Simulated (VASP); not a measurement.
# TiTe in VASP: a series of runs, part 2 of 2

VASP 6.6.1. The steps go on from the part before.

## 4. Single point, PBE

INCAR

```
SYSTEM = TiTe
ALGO = Normal
EDIFF = 1E-6
ENCUT = 500
GGA = PE
GGA_COMPAT = .False.
ISIF = 2
ISMEAR = -1
LASPH = .True.
LCHARG = .True.
LELF = .True.
LREAL = .False.
LVHAR = .True.
LWAVE = .False.
NBANDS = 16
NELM = 120
PREC = Accurate
SIGMA = 0.05
```

KPOINTS

```
k-points
0
Gamma
  6 6 6
  0 0 0
```

POSCAR

```
TiTe
1.0
   -0.0662119792      3.3105989600      3.3105989600
    3.3105989600     -0.0662119792      3.3105989600
    3.2443869808      3.2443869808      0.0000000000
Ti Te
1 1
Direct
    0.0000000000      0.0000000000      0.0000000000
    0.2500000000      0.2500000000      0.2500000000
```

Potentials or basis: VASP PAW PBE potentials, release 64 (Ti_sv, Te).

On the command line:

```sh
cat potpaw_PBE.64/Ti_sv/POTCAR potpaw_PBE.64/Te/POTCAR > POTCAR
mpirun -np 1 vasp_std > vasp.out
```

OUTCAR:

```text
SYSTEM = TiTe
   EDIFF = 1E-6
   ENCUT = 500
   GGA = PE
   ISIF = 2
   ISMEAR = -1
   LASPH = .True.
   LREAL = .False.
   NELM = 120
   PREC = Accurate

 ion  position               nearest neighbor table
   1  0.000  0.000  0.000-   2 2.83   2 2.83   2 2.91   2 2.91
   2  0.250  0.250  0.250-   1 2.83   1 2.83   1 2.91   1 2.91

  LATTYP: Found a body centered orthorhombic cell.
 ALAT       =     4.5882560698
 B/A-ratio  =     1.0408163265
 C/A-ratio  =     1.4430750636

  Lattice vectors:

 A1 = (   0.0662119792,  -3.3105989600,  -3.3105989600)
 A2 = (  -0.0662119792,   3.3105989600,  -3.3105989600)
 A3 = (   3.3105989600,  -0.0662119792,   3.3105989600)

Analysis of symmetry for initial positions (statically):
=====================================================================
 Subroutine PRICEL returns:
 Original cell was already a primitive cell.

 Routine SETGRP: Setting up the symmetry group for a
 body centered orthorhombic supercell.

 Subroutine GETGRP returns: Found  4 space group operations
 (whereof  4 operations were pure point group operations)
 out of a pool of  8 trial point group operations.

The static configuration has the point symmetry C_2v.

Analysis of symmetry for dynamics (positions and initial velocities):
=====================================================================
 Subroutine PRICEL returns:
 Original cell was already a primitive cell.

 Routine SETGRP: Setting up the symmetry group for a
 body centered orthorhombic supercell.

 Subroutine GETGRP returns: Found  4 space group operations
 (whereof  4 operations were pure point group operations)
 out of a pool of  8 trial point group operations.

The dynamic configuration has the point symmetry C_2v.

 Subroutine INISYM returns: Found  4 space group operations
 (whereof  4 operations are pure point group operations),
 and found     1 'primitive' translations

----------------------------------------------------------------------------------------

                                     Primitive cell

  volume of cell :      72.5397

  direct lattice vectors                    reciprocal lattice vectors
    -0.066211979  3.310598960  3.310598960    -0.148068698  0.148068698  0.151030072
     3.310598960 -0.066211979  3.310598960     0.148068698 -0.148068698  0.151030072
     3.244386981  3.244386981  0.000000000     0.154112319  0.154112319 -0.151030072

  length of vectors
     4.682362115  4.682362115  4.588256070     0.258183581  0.258183581  0.265162773

  position of ions in fractional coordinates (direct lattice)
     0.000000000  0.000000000  0.000000000
     0.250000000  0.250000000  0.250000000

  ion indices of the primitive-cell ions
   primitive index   ion index
                 1           1
                 2           2

----------------------------------------------------------------------------------------

 KPOINTS: k-points

Automatic generation of k-mesh.
 Grid dimensions read from file:
 generate k-points for:    6    6    6

 Generating k-lattice:

  Cartesian coordinates                     Fractional coordinates (reciprocal lattice)
    -0.024678116  0.024678116  0.025171679     0.166666667  0.000000000  0.000000000
     0.024678116 -0.024678116  0.025171679     0.000000000  0.166666667  0.000000000
     0.025685386  0.025685386 -0.025171679    -0.000000000 -0.000000000  0.166666667

  Length of vectors
     0.043030597  0.043030597  0.044193796

  Shift w.r.t. Gamma in fractional coordinates (k-lattice)
     0.000000000  0.000000000  0.000000000

 Subroutine IBZKPT returns following result:
 ===========================================

 Found     46 irreducible k-points:

 Following reciprocal coordinates:
            Coordinates               Weight
  0.000000  0.000000  0.000000      1.000000
  0.166667 -0.000000  0.000000      4.000000
  0.333333 -0.000000  0.000000      4.000000
  0.500000  0.000000  0.000000      2.000000
  0.166667  0.166667  0.000000      2.000000
  0.333333  0.166667  0.000000      4.000000
[... 16 lines left out ...]
 -0.166667  0.333333  0.166667      4.000000
  0.500000  0.500000  0.166667      4.000000
 [... further k-points ...]
   k-points           NKPTS =     46   k-points in BZ     NKDIM =     46   number of bands    NBANDS=     16
   number of dos      NEDOS =    301   number of ions     NIONS =      2
   total plane-waves  NPLWV =  46656
   dimension x,y,z NGX =    36 NGY =   36 NGZ =   36
   dimension x,y,z NGXF=    72 NGYF=   72 NGZF=   72
   ions per type =               1   1
   NGX,Y,Z   is equivalent  to a cutoff of  12.78, 12.78, 13.04 a.u.
   NGXF,Y,Z  is equivalent  to a cutoff of  25.56, 25.56, 26.09 a.u.
 SYSTEM =  TiTe
   PREC   = accura    normal or accurate (medium, high low for compatibility)
   ISTART =      0    job   : 0-new  1-cont  2-samecut
   ICHARG =      2    charge: 1-file 2-atom 10-const
   ISPIN  =      1    spin polarized calculation?
   LNONCOLLINEAR =      F non collinear calculations
   LSORBIT =      F    spin-orbit coupling
   LASPH  =      T    aspherical Exc in radial PAW
   ENCUT  =  500.0 eV  36.75 Ry    6.06 a.u.   8.54  8.54  8.37*2*pi/ulx,y,z
   NELM   =    120;   NELMIN=  2; NELMDL= -5     # of ELM steps
   EDIFF  = 0.1E-05   stopping-criterion for ELM
   LREAL  =      F    real-space projection
   EDIFFG = 0.1E-04   stopping-criterion for IOM
   NSW    =      0    number of steps for IOM
   IBRION =     -1    ionic relax: 0-MD 1-quasi-New 2-CG
   NFREE  =      0    steps in history (QN), initial steepest desc. (CG)
   ISIF   =      2    stress and relaxation
   ISYM   =      2    0-nonsym 1-usesym 2-fastsym
   POTIM  = 0.5000    time-step for ionic-motion
   TEBEG  =    0.0;   TEEND  =   0.0 temperature during run
   PSTRESS=    0.0 pullay stress
   NELECT =      18.0000    total number of electrons
   NUPDOWN=      -1.0000    fix difference up-down
   EMIN   =  10.00;   EMAX   =-10.00  energy-range for DOS
   EFERMI =   0.00;   METHOD = LEGACY
   ISMEAR =    -1;   SIGMA  =   0.05  broadening in eV -4-tet -1-fermi 0-gaus
   EFERMI_NEDOS =   21; number of points for ismear=-14 and -15
   IALGO  =     38    algorithm
   IMIX   =      4    mixing-type and parameters
     AMIX     =   0.40;   BMIX     =  1.00
     AMIX_MAG =   1.60;   BMIX_MAG =  1.00
  volume/ion in A,a.u.               =      36.27       244.76
  Fermi-wavevector in a.u.,A,eV,Ry     =   1.028743  1.944043 14.399219  1.058313
  Thomas-Fermi vector in A             =   2.162755
   LORBIT       =      0    0 simple, 1 ext, 2 COOP (PROOUT), +10 PAW based schemes
   GGA     = PE    functional components
   LHFCALC =     F    Hartree Fock is set to
   AEXX    =    0.0000 exact exchange contribution
   IVDW    =     0    specifies the selected vdW correction
   LEPSILON=     F    determine dielectric tensor
   LRPA    =     F    only Hartree local field effects (RPA)
 non-spin polarized calculation
  energy-cutoff  :      500.00
  volume of cell :       72.54
 maximum number of plane-waves:      1869
 NGX is ok and might be reduce to    36
   NGX = 17   NGY = 17   NGZ = 17

 number of electron      18.0000000 magnetization

 Free energy of the ion-electron system (eV)
  ---------------------------------------------------
  ext. energy  EPLUGINS =         0.00000000
  ---------------------------------------------------
  free energy    TOTEN  =       -10.82035184 eV

  energy without entropy =      -10.75724466  energy(sigma->0) =      -10.78879825

 E-fermi :   4.2931     XC(G=0):  -8.2866

 val. band max:        4.2739634191   @ k =   0.1667   0.1667   0.5000
 cond. band min:       4.2943905292   @ k =  -0.3333   0.0000   0.1667
 fundamental gap:      0.0204271101
 Fermi energy:         4.2930916113

 k-point     1 :       0.0000    0.0000    0.0000
  band No.  band energies     occupation
      1     -53.5202      2.00000
      2     -29.7980      2.00000
      3     -29.7909      2.00000
      4     -29.7872      2.00000
      5      -7.6054      2.00000
      6       1.3074      2.00000
[... 8 lines left out ...]
     15       8.7254      0.00000
     16       8.9759      0.00000
[... 419 lines left out ...]
 k-point    24 :       0.5000    0.5000    0.1667
  band No.  band energies     occupation
      1     -53.5199      2.00000
      2     -29.7996      2.00000
      3     -29.7953      2.00000
      4     -29.7894      2.00000
      5      -7.0814      2.00000
      6       0.0259      2.00000
[... 8 lines left out ...]
     15       8.8915      0.00000
     16      10.8156      0.00000

 [... further k-points ...]

------------------------ aborting loop because EDIFF is reached ----------------------------------------

  FORCE on cell =-STRESS in cart. coord.  units (eV):
  Direction    XX          YY          ZZ          XY          YZ          ZX
  --------------------------------------------------------------------------------------
  -------------------------------------------------------------------------------------
  Total       -2.7779401     -2.7779401     -2.7602923      0.3505795     -0.0000000     -0.0000000
  in kB      -61.3560643    -61.3560643    -60.9662791      7.7432127     -0.0000000     -0.0000000
  external PRESSURE =     -61.2261359 kB  Pullay stress =       0.0000000 kB

 VOLUME and BASIS-vectors are now :
 -----------------------------------------------------------------------------
  energy-cutoff  :      500.00
  volume of cell :       72.54
      direct lattice vectors                 reciprocal lattice vectors
    -0.066211979  3.310598960  3.310598960    -0.148068698  0.148068698  0.151030072
     3.310598960 -0.066211979  3.310598960     0.148068698 -0.148068698  0.151030072
     3.244386981  3.244386981  0.000000000     0.154112319  0.154112319 -0.151030072

 POSITION                                       TOTAL-FORCE (eV/Angst)
 -----------------------------------------------------------------------------------
      0.00000      0.00000      0.00000        -0.000000     -0.000000     -0.195489
      1.62219      1.62219      1.65530         0.000000      0.000000      0.195489
 -----------------------------------------------------------------------------------
    total drift:                                0.000000      0.000000     -0.000819

  FREE ENERGIE OF THE ION-ELECTRON SYSTEM (eV)
  ---------------------------------------------------
  free  energy   TOTEN  =       -10.8203518355 eV

  energy  without entropy=      -10.7572446573  energy(sigma->0) =      -10.78879825
```

stdout:

```text
POSCAR found type information on POSCAR TiTe
 POSCAR found :  2 types and       2 ions
 scaLAPACK will be used
 LDA part: xc-table for (Slater+PW92), standard interpolation
 POSCAR, INCAR and KPOINTS ok, starting setup
 FFT: planning ... GRIDC
 FFT: planning ... GRID_SOFT
 FFT: planning ... GRID
 WAVECAR not read
 entering main loop
```

Wall time 30 s (1 thread of Intel Xeon (Emerald Rapids), shared host); peak memory 0.23 GiB.

What came out:

| Item | Value |
| --- | --- |
| Free energy | -10.8204 eV |
| Pressure | -6.1 GPa |
| Largest force | 0.195 eV/Å |
| Band gap on the k mesh | zero (bands 9 and 10 overlap by 0.17 eV) |

Forces on the atoms (eV/Å):
```
Ti   0.000  0.000 -0.195
Te   0.000  0.000  0.195
```

Stress tensor (GPa, compression positive):
```
-6.14  0.77  0.00
 0.77 -6.14  0.00
 0.00  0.00 -6.10
```

Levels at points of the mesh, in eV from the Fermi level:
```tsv
k point	band 7	band 8	band 9	band 10	band 11	band 12
(0.00, 0.00, 0.00)	-2.96	-2.93	0.09	0.09	0.91	2.19
(0.50, 0.00, 0.00)	-2.89	-2.86	0.14	0.17	0.19	1.23
(0.50, 0.50, 0.00)	-3.02	-2.89	-0.49	0.07	0.35	0.46
(0.00, 0.00, 0.50)	-2.91	-2.89	0.13	0.17	0.20	1.14
(0.50, 0.00, 0.50)	-2.96	-2.96	-0.49	0.07	0.35	0.52
```

Caveat: the cell stands under tension; spin-orbit coupling is left out, which moves the levels of the heavy elements.

## 5. Summary

```csv
level,cell,k mesh,cutoff (eV),gap on the mesh (eV),pressure (GPa)
r2SCAN+D3(BJ),"a = 4.682 Å, angles 60.0°, 2 atoms",7 × 7 × 7,550,none,-7.8
r2SCAN+rVV10,"a = 4.384 Å, angles 60.0°, 2 atoms",7 × 7 × 7,550,none,0.2
PBE,"a = 4.682, b = 4.682, c = 4.588 Å, angles 60.7, 60.7, 61.3°, 2 atoms",6 × 6 × 6,500,none,-6.1
```

Alike in all rows: task single point; potentials or basis VASP PAW PBE potentials, release 64 (Ti_sv, Te); no spin polarisation; smearing fermi-dirac 0.05 eV.

Caveats: spin-orbit coupling is left out, which moves the levels of the heavy elements; the cell stands under tension (at least some runs); the PAW data sets were made with another functional, which shifts forces and pressure a little (at least some runs); three body term missing (at least some runs).

Total energies depend on the potentials used, so only differences within one code and one set of settings carry meaning.

The gap in the log of VASP goes by the Fermi energy; the results here count the filled bands.